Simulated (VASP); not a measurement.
# Ta2SiI2 (P4/mmm) in VASP: further runs, part 2 of 2

VASP 6.6.1.

## Step 4: Single point, PBE

This run uses another cell than the first one, of 26.60 Å³/atom.

Contents of INCAR:

```
PREC = Accurate
ENCUT = 520
EDIFF = 1E-6
ISMEAR = 0
SIGMA = 0.1
LREAL = F
LASPH = T
NELM = 60
ALGO = Fast
ISIF = 2
LWAVE = F
LCHARG = F
GGA = PE
NBANDS = 28
```

Contents of KPOINTS:

```
Automatic mesh
0
Gamma
  10 10 4
```

Contents of POSCAR:

```
Ta2SiI2
1.0
    3.8222691783      0.0000000000      0.0000000000
    0.0000000000      3.8222691783      0.0000000000
    0.0000000000      0.0000000000      9.1035566518
Ta Si I
2 1 2
Direct
    0.0000000000      0.5000000000      0.5000000000
    0.5000000000      0.0000000000      0.5000000000
    0.0000000000      0.0000000000      0.0000000000
    0.5000000000      0.5000000000      0.2500918199
    0.5000000000      0.5000000000      0.7499081801
```

Potentials or basis: VASP PAW PBE potentials, release 64 (Ta_pv, Si, I).

Command:

```sh
$ cat potpaw_PBE.64/Ta_pv/POTCAR potpaw_PBE.64/Si/POTCAR potpaw_PBE.64/I/POTCAR > POTCAR
$ mpirun -np 1 vasp_std > vasp.out
```

OUTCAR:

```text
PREC = Accurate
   ENCUT = 520
   EDIFF = 1E-6
   ISMEAR = 0
   LREAL = F
   LASPH = T
   NELM = 60
   ISIF = 2
   GGA = PE

 ion  position               nearest neighbor table
   1  0.000  0.500  0.500-   2 2.70   2 2.70   2 2.70   2 2.70   5 2.97   4 2.97   5 2.97   4 2.97

   2  0.500  0.000  0.500-   1 2.70   1 2.70   1 2.70   1 2.70   4 2.97   5 2.97   5 2.97   4 2.97

   3  0.000  0.000  0.000-
   4  0.500  0.500  0.250-   1 2.97   2 2.97   2 2.97   1 2.97
   5  0.500  0.500  0.750-   1 2.97   2 2.97   2 2.97   1 2.97

  LATTYP: Found a simple tetragonal cell.
 ALAT       =     3.8222691783
 C/A-ratio  =     2.3817152134

  Lattice vectors:

 A1 = (   3.8222691783,   0.0000000000,   0.0000000000)
 A2 = (   0.0000000000,   3.8222691783,   0.0000000000)
 A3 = (   0.0000000000,   0.0000000000,   9.1035566518)

Analysis of symmetry for initial positions (statically):
=====================================================================
 Subroutine PRICEL returns:
 Original cell was already a primitive cell.

 Routine SETGRP: Setting up the symmetry group for a
 simple tetragonal supercell.

 Subroutine GETGRP returns: Found 16 space group operations
 (whereof 16 operations were pure point group operations)
 out of a pool of 16 trial point group operations.

The static configuration has the point symmetry D_4h.

Analysis of symmetry for dynamics (positions and initial velocities):
=====================================================================
 Subroutine PRICEL returns:
 Original cell was already a primitive cell.

 Routine SETGRP: Setting up the symmetry group for a
 simple tetragonal supercell.

 Subroutine GETGRP returns: Found 16 space group operations
 (whereof 16 operations were pure point group operations)
 out of a pool of 16 trial point group operations.
[... 124 lines left out ...]
   IALGO  =     68    algorithm
   IMIX   =      4    mixing-type and parameters
     AMIX     =   0.40;   BMIX     =  1.00
     AMIX_MAG =   1.60;   BMIX_MAG =  1.00
  volume/ion in A,a.u.               =      26.60       179.51
  Fermi-wavevector in a.u.,A,eV,Ry     =   1.096841  2.072729 16.368623  1.203060
  Thomas-Fermi vector in A             =   2.233190
   LORBIT       =      0    0 simple, 1 ext, 2 COOP (PROOUT), +10 PAW based schemes
   GGA     = PE    functional components
   LHFCALC =     F    Hartree Fock is set to
   AEXX    =    0.0000 exact exchange contribution
   IVDW    =     0    specifies the selected vdW correction
   LEPSILON=     F    determine dielectric tensor
   LRPA    =     F    only Hartree local field effects (RPA)
 non-spin polarized calculation
 RMM-DIIS sequential band-by-band and
 Gauss-broadening in eV      SIGMA  =   0.10
  energy-cutoff  :      520.00
  volume of cell :      133.00
 maximum number of plane-waves:      3604
   NGX = 15   NGY = 15   NGZ = 33

 number of electron      40.0000005 magnetization

 Free energy of the ion-electron system (eV)
  ---------------------------------------------------
  ext. energy  EPLUGINS =         0.00000000
  ---------------------------------------------------
  free energy    TOTEN  =       -27.66035344 eV

  energy without entropy =      -27.63812535  energy(sigma->0) =      -27.64923939

 E-fermi :   5.9749     XC(G=0):  -9.9730

 val. band max:        5.9675612862   @ k =   0.3000   0.0000   0.5000
 cond. band min:       5.9849008087   @ k =   0.5000   0.3000   0.0000
 fundamental gap:      0.0173395225
 Fermi energy:         5.9748896000

 k-point     1 :       0.0000    0.0000    0.0000
  band No.  band energies     occupation
      1     -29.1362      2.00000
      2     -29.1362      2.00000
      3     -29.0550      2.00000
      4     -28.7380      2.00000
      5     -27.9806      2.00000
      6     -27.9806      2.00000
[... 733 lines left out ...]
     27       9.1653      0.00000
     28       9.7810      0.00000

 [... further k-points ...]

------------------------ aborting loop because EDIFF is reached ----------------------------------------

  FORCE on cell =-STRESS in cart. coord.  units (eV):
  Direction    XX          YY          ZZ          XY          YZ          ZX
  --------------------------------------------------------------------------------------
  -------------------------------------------------------------------------------------
  Total        0.0186290      0.0186290     -0.0007733      0.0000000      0.0000000      0.0000000
  in kB        0.2244125      0.2244125     -0.0093158      0.0000000      0.0000000      0.0000000
  external PRESSURE =       0.1465031 kB  Pullay stress =       0.0000000 kB

 VOLUME and BASIS-vectors are now :
 -----------------------------------------------------------------------------
  energy-cutoff  :      520.00
  volume of cell :      133.00
      direct lattice vectors                 reciprocal lattice vectors
     3.822269178  0.000000000  0.000000000     0.261624693  0.000000000  0.000000000
     0.000000000  3.822269178  0.000000000     0.000000000  0.261624693  0.000000000
     0.000000000  0.000000000  9.103556652     0.000000000  0.000000000  0.109847177

 POSITION                                       TOTAL-FORCE (eV/Angst)
 -----------------------------------------------------------------------------------
      0.00000      1.91113      4.55178         0.000000      0.000000      0.000000
      1.91113      0.00000      4.55178         0.000000      0.000000      0.000000
      0.00000      0.00000      0.00000         0.000000      0.000000      0.000000
      1.91113      1.91113      2.27673         0.000000     -0.000000     -0.008935
      1.91113      1.91113      6.82683        -0.000000      0.000000      0.008935
 -----------------------------------------------------------------------------------
    total drift:                                0.000000     -0.000000      0.000000

  FREE ENERGIE OF THE ION-ELECTRON SYSTEM (eV)
  ---------------------------------------------------
  free  energy   TOTEN  =       -27.6603534428 eV

  energy  without entropy=      -27.6381253471  energy(sigma->0) =      -27.64923939
```

stdout:

```text
POSCAR found type information on POSCAR TaSiI
 POSCAR found :  3 types and       5 ions
 scaLAPACK will be used
 LDA part: xc-table for (Slater+PW92), standard interpolation
 POSCAR, INCAR and KPOINTS ok, starting setup
 FFT: planning ... GRIDC
 FFT: planning ... GRID_SOFT
 FFT: planning ... GRID
 WAVECAR not read
 entering main loop
```

Run time: 6.1 min. Hardware: 1 thread of Oxide Virtual Turin-like, shared host; peak memory 0.34 GiB.

What came out:

- Free energy: -27.6604 eV
- Pressure: 0.0 GPa
- Largest force: 0.009 eV/Å
- Band gap on the k mesh: zero (bands 20 and 21 overlap by 1.09 eV)

Forces in eV/Å, atoms in the order of the input:
```
Ta   0.000  0.000  0.000
Ta   0.000  0.000  0.000
Si   0.000  0.000  0.000
I    0.000  0.000 -0.009
I    0.000  0.000  0.009
```

Caveat: spin-orbit coupling is left out, which moves the levels of the heavy elements.

## Step 5: Relaxation of cell and atoms, PBE

This run uses another cell than the first one, of 30.61 Å³/atom.

Contents of INCAR:

```
PREC     = Accurate       # precision mode
ENCUT    = 600            # plane-wave cutoff, eV
EDIFF    = 1E-6           # SCF threshold, eV
ISMEAR   = 0              # smearing method
SIGMA    = 0.1            # smearing width, eV
LREAL    = False          # projectors in reciprocal space
LASPH    = True           # aspherical terms in the spheres
NELM     = 80             # most SCF steps
ALGO     = Normal         # electronic algorithm
ISIF     = 3              # what is computed and relaxed
LWAVE    = False          # write WAVECAR
LCHARG   = False          # write CHGCAR
GGA      = PE             # functional
IBRION   = 2              # ionic algorithm
NSW      = 90             # ionic steps
EDIFFG   = -0.04          # ionic threshold
```

Contents of KPOINTS:

```
Automatic mesh
0
Gamma
  4 4 4
```

Contents of POSCAR:

```
Ta2SiI2
1.0
    4.8322353000      0.0000000000      0.0000000000
    0.0000000000      4.8322353000      0.0000000000
    0.0000000000      0.0000000000      6.5547849100
Ta Si I
2 1 2
Direct
    0.0000000000      0.5000000000      0.5000000000
    0.5000000000      0.0000000000      0.5000000000
    0.0000000000      0.0000000000      0.0000000000
    0.5000000000      0.5000000000      0.2399999900
    0.5000000000      0.5000000000      0.7600000100
```

Potentials or basis: VASP PAW PBE potentials, release 64 (Ta_pv, Si, I).

Command:

```sh
$ cat potpaw_PBE.64/Ta_pv/POTCAR potpaw_PBE.64/Si/POTCAR potpaw_PBE.64/I/POTCAR > POTCAR
$ mpirun -np 1 vasp_std > vasp.out
```

OUTCAR:

```text
PREC = Accurate
   ENCUT = 600
   EDIFF = 1E-6
   ISMEAR = 0
   LREAL = False
   LASPH = True
   NELM = 80
   ISIF = 3
   GGA = PE
   IBRION = 2
   NSW = 90
   EDIFFG = -0.04

 ion  position               nearest neighbor table
   1  0.000  0.500  0.500-   4 2.96   5 2.96   4 2.96   5 2.96   2 3.42   2 3.42   2 3.42   2 3.42

   2  0.500  0.000  0.500-   4 2.96   5 2.96   4 2.96   5 2.96   1 3.42   1 3.42   1 3.42   1 3.42

   3  0.000  0.000  0.000-
   4  0.500  0.500  0.240-   1 2.96   2 2.96   2 2.96   1 2.96   5 3.15   5 3.41
   5  0.500  0.500  0.760-   1 2.96   2 2.96   2 2.96   1 2.96   4 3.15   4 3.41

  LATTYP: Found a simple tetragonal cell.
 ALAT       =     4.8322353000
 C/A-ratio  =     1.3564705572

  Lattice vectors:

[... 783 lines left out ...]
  free  energy   TOTEN  =       -25.6797116262 eV

  energy  without entropy=      -25.6585979866  energy(sigma->0) =      -25.66915481

[... ionic steps 4 to 14 ...]

--------------------------------------- Ionic step       15  -------------------------------------------

 number of electron      39.9999990 magnetization

------------------------ aborting loop because EDIFF is reached ----------------------------------------
[... 73 lines left out ...]
--------------------------------------- Ionic step       17  -------------------------------------------

 number of electron      40.0000002 magnetization

 Free energy of the ion-electron system (eV)
  ---------------------------------------------------
  ext. energy  EPLUGINS =         0.00000000
  ---------------------------------------------------
  free energy    TOTEN  =       -27.50985965 eV

  energy without entropy =      -27.47650363  energy(sigma->0) =      -27.49318164

 E-fermi :   6.3691     XC(G=0): -10.1468

 val. band max:        6.3471993990   @ k =   0.5000   0.0000   0.5000
 cond. band min:       6.3782086422   @ k =   0.0000   0.0000   0.2500
 fundamental gap:      0.0310092432
 Fermi energy:         6.3691059131

 k-point     1 :       0.0000    0.0000    0.0000
  band No.  band energies     occupation
      1     -28.8931      2.00000
      2     -28.8931      2.00000
      3     -28.7780      2.00000
      4     -28.4764      2.00000
      5     -27.7812      2.00000
      6     -27.7812      2.00000
[... 507 lines left out ...]
  FREE ENERGIE OF THE ION-ELECTRON SYSTEM (eV)
  ---------------------------------------------------
  free  energy   TOTEN  =       -27.5098596507 eV

  energy  without entropy=      -27.4765036284  energy(sigma->0) =      -27.49318164

 reached required accuracy - stopping structural energy minimisation
```

OSZICAR:

```text
N       E                     dE             d eps       ncg     rms          rms(c)
DAV:   1     0.300981397168E+03    0.30098E+03   -0.20865E+04   880   0.162E+03
[... 200 lines left out ...]
DAV:   3    -0.275146860709E+02    0.83535E-01   -0.54839E-01  1064   0.194E+00    0.442E-01
DAV:   4    -0.275102587556E+02    0.44273E-02   -0.21744E-02   944   0.754E-01    0.157E-01
DAV:   5    -0.275098707318E+02    0.38802E-03   -0.21723E-03  1136   0.219E-01    0.140E-01
DAV:   6    -0.275098567299E+02    0.14002E-04   -0.16244E-04  1016   0.648E-02    0.118E-01
DAV:   7    -0.275098714977E+02   -0.14768E-04   -0.83109E-05  1224   0.451E-02    0.239E-02
DAV:   8    -0.275098597404E+02    0.11757E-04   -0.59544E-05  1112   0.306E-02    0.623E-03
DAV:   9    -0.275098596507E+02    0.89698E-07   -0.36163E-06   848   0.787E-03
  17 F= -.27509860E+02 E0= -.27493182E+02  d E =-.625859E-02
```

CONTCAR:

```text
Ta2SiI2
   1.00000000000000
     3.8418680260302893    0.0000000000000000    0.0000000000000000
     0.0000000000000000    3.8418680260302893   -0.0000000000000000
    -0.0000000000000000   -0.0000000000000000    8.7415600851721997
  Ta              Si              I
     2     1     2
Direct
     0.0000000000000000    0.5000000000000000    0.5000000000000000
     0.5000000000000000    0.0000000000000000    0.5000000000000000
     0.0000000000000000    0.0000000000000000    0.0000000000000000
     0.5000000000000000    0.5000000000000000    0.2402546772856665
     0.5000000000000000    0.5000000000000000    0.7597453227143334

  0.00000000E+00  0.00000000E+00  0.00000000E+00
  0.00000000E+00  0.00000000E+00  0.00000000E+00
  0.00000000E+00  0.00000000E+00  0.00000000E+00
  0.00000000E+00  0.00000000E+00  0.00000000E+00
  0.00000000E+00  0.00000000E+00  0.00000000E+00
```

Run time: 29 min. Hardware: 1 thread of Oxide Virtual Turin-like, shared host; peak memory 0.32 GiB.

Results:

| Property | Result |
| --- | --- |
| Free energy | -27.5099 eV |
| Relaxed volume | 25.80 Å³/atom |
| Relaxed cell | a = 3.842 Å, b = 3.842 Å, c = 8.742 Å, α = 90.00°, β = 90.00°, γ = 90.00° |
| Space group after relaxing (to 0.1 Å) | P4/mmm (No. 123) |
| Pressure after relaxing | 0.1 GPa |
| Largest force after relaxing | 0.006 eV/Å |
| Band gap on the k mesh | zero (bands 20 and 21 overlap by 0.73 eV) |

Forces on the atoms (eV/Å):
```
Ta   0.000  0.000  0.000
Ta   0.000  0.000  0.000
Si   0.000  0.000  0.000
I    0.000  0.000  0.006
I    0.000  0.000 -0.006
```

Final structure:
```xyz
5
Lattice="3.8419 0.0000 0.0000 0.0000 3.8419 0.0000 0.0000 0.0000 8.7416" Properties=species:S:1:pos:R:3 pbc="T T T"
Ta    0.0000    1.9209    4.3708
Ta    1.9209    0.0000    4.3708
Si    0.0000    0.0000    0.0000
I     1.9209    1.9209    2.1002
I     1.9209    1.9209    6.6414
```

Caveat: the volume moved by over 15 % at a fixed basis, so the end points are rough; spin-orbit coupling is left out, which moves the levels of the heavy elements.

## Step 6: Relaxation of cell and atoms, PBE

Contents of INCAR:

```
PREC     = Accurate       # precision mode
ENCUT    = 600            # plane-wave cutoff, eV
EDIFF    = 1E-6           # SCF threshold, eV
ISMEAR   = 0              # smearing method
SIGMA    = 0.1            # smearing width, eV
LREAL    = F              # projectors in reciprocal space
LASPH    = T              # aspherical terms in the spheres
NELM     = 80             # most SCF steps
ALGO     = Fast           # electronic algorithm
ISIF     = 3              # what is computed and relaxed
LWAVE    = F              # write WAVECAR
LCHARG   = F              # write CHGCAR
GGA      = PE             # functional
IBRION   = 2              # ionic algorithm
NSW      = 100            # ionic steps
EDIFFG   = -0.01          # ionic threshold
```

Contents of KPOINTS:

```
regular mesh
0
Gamma
  10 10 4
```

Contents of POSCAR:

```
Ta2SiI2
1.0
    3.8500663270      0.0000000000      0.0000000000
    0.0000000000      3.8500663270      0.0000000000
    0.0000000000      0.0000000000      8.8206093114
Ta Si I
2 1 2
Direct
    0.0000000000      0.5000000000      0.5000000000
    0.5000000000      0.0000000000      0.5000000000
    0.0000000000      0.0000000000      0.0000000000
    0.5000000000      0.5000000000      0.2436226215
    0.5000000000      0.5000000000      0.7563773785
```

Potentials or basis: VASP PAW PBE potentials, release 64 (Ta_pv, Si, I).

Command:

```sh
$ cat potpaw_PBE.64/Ta_pv/POTCAR potpaw_PBE.64/Si/POTCAR potpaw_PBE.64/I/POTCAR > POTCAR
$ mpirun -np 1 vasp_std > vasp.out
```

It took 33 min on 1 thread of Oxide Virtual Turin-like, shared host; peak memory 0.41 GiB.

It converged, with:

| Quantity | Value |
| --- | --- |
| Free energy | -27.6608 eV |
| Relaxed volume | 26.52 Å³/atom |
| Relaxed cell | a = 3.823 Å, b = 3.823 Å, c = 9.072 Å, α = 90.00°, β = 90.00°, γ = 90.00° |
| Space group after relaxing (to 0.1 Å) | P4/mmm (No. 123) |
| Energy gained by relaxing | 3.0 meV/atom |
| Ionic steps | 8 |
| Pressure after relaxing | 0.0 GPa |
| Band gap on the k mesh | zero (bands 20 and 21 overlap by 1.09 eV) |

Forces on the atoms (eV/Å):
```
Ta   0.000  0.000  0.000
Ta   0.000  0.000  0.000
Si   0.000  0.000  0.000
I    0.000  0.000  0.003
I    0.000  0.000 -0.003
```

Step by step:
```csv
step,energy change (eV),largest force (eV/Å),pressure (GPa),volume (Å³)
1,0.0000,0.0036,-0.35,130.75
2,-0.0076,0.0096,0.46,129.65
3,-0.0076,0.0094,0.45,129.67
4,-0.0097,0.1076,-0.04,130.70
5,-0.0097,0.1010,-0.01,130.63
6,-0.0106,0.0916,0.00,130.83
7,-0.0129,0.0629,0.00,131.42
8,-0.0150,0.0026,0.02,132.61
```

Final structure:
```
CELL_PARAMETERS angstrom
3.82331 0.00000 0.00000
0.00000 3.82331 0.00000
0.00000 0.00000 9.07156
ATOMIC_POSITIONS crystal
Ta 0.00000 0.50000 0.50000
Ta 0.50000 0.00000 0.50000
Si 0.00000 0.00000 0.00000
I 0.50000 0.50000 0.24909
I 0.50000 0.50000 0.75091
```

Levels at points of the mesh, in eV from the Fermi level:
| k point | band 16 | band 17 | band 18 | band 19 | band 20 | band 21 | band 22 | band 23 | band 24 |
| --- | --- | --- | --- | --- | --- | --- | --- | --- | --- |
| (0.00, 0.00, 0.00) | -3.25 | -3.06 | -2.55 | 0.24 | 0.27 | 0.48 | 0.48 | 1.93 | 1.93 |
| (0.50, 0.00, 0.00) | -1.77 | -1.70 | -0.55 | -0.29 | 0.16 | 0.56 | 0.61 | 1.26 | 1.33 |
| (0.50, 0.50, 0.00) | -2.98 | -2.80 | -2.80 | -0.98 | -0.98 | 0.13 | 0.48 | 2.00 | 2.00 |
| (0.00, 0.00, 0.50) | -3.12 | -3.06 | -2.89 | -0.03 | 0.07 | 0.07 | 0.26 | 2.34 | 2.34 |
| (0.50, 0.00, 0.50) | -1.96 | -0.98 | -0.62 | -0.28 | 0.08 | 0.16 | 0.55 | 0.64 | 1.29 |
| (0.50, 0.50, 0.50) | -2.86 | -2.63 | -2.63 | -0.68 | -0.61 | -0.61 | 1.44 | 1.45 | 1.50 |

Caveat: spin-orbit coupling is left out, which moves the levels of the heavy elements.

## Step 7: The runs side by side

| task | cell | k mesh | cutoff (eV) | gap on the mesh (eV) | pressure (GPa) | relaxed volume (Å³/atom) | largest force (eV/Å) |
| --- | --- | --- | --- | --- | --- | --- | --- |
| single point | a = 3.850, b = 3.850, c = 8.821 Å, 5 atoms, atomic positions A | 4 × 4 × 4 | 520 | none | -0.2 | - | 0.02 |
| single point | a = 4.832, b = 4.832, c = 6.555 Å, 5 atoms, atomic positions B | 4 × 4 × 4 | 520 | none | -9.2 | - | 1.32 |
| single point | a = 3.822, b = 3.822, c = 9.104 Å, 5 atoms, atomic positions C | 10 × 10 × 4 | 520 | none | 0.0 | - | 0.01 |
| relaxation of cell and atoms | relaxed from a = 4.832, b = 4.832, c = 6.555 Å, 5 atoms, atomic positions B | 4 × 4 × 4 | 600 | none | 0.1 | 25.80 | 0.01 |
| relaxation of cell and atoms | relaxed from a = 3.850, b = 3.850, c = 8.821 Å, 5 atoms, atomic positions A | 10 × 10 × 4 | 600 | none | 0.0 | 26.52 | - |

Alike in all rows: level PBE; potentials or basis VASP PAW PBE potentials, release 64 (Ta_pv, Si, I); no spin polarisation; smearing gaussian 0.1 eV.

Caveats: some runs use coarse meshes; spin-orbit coupling is left out, which moves the levels of the heavy elements; the stress differs along the axes, from -13 to -2 GPa (at least some runs); forces of over 1 eV/Å act on the atoms, so gaps and moduli don't describe the material at rest (at least some runs); the volume moved by over 15 % at a fixed basis, so the end points are rough (at least some runs).

Total energies depend on the potentials used, so only differences within one code and one set of settings carry meaning.

The gap in the log of VASP goes by the Fermi energy; the results here count the filled bands.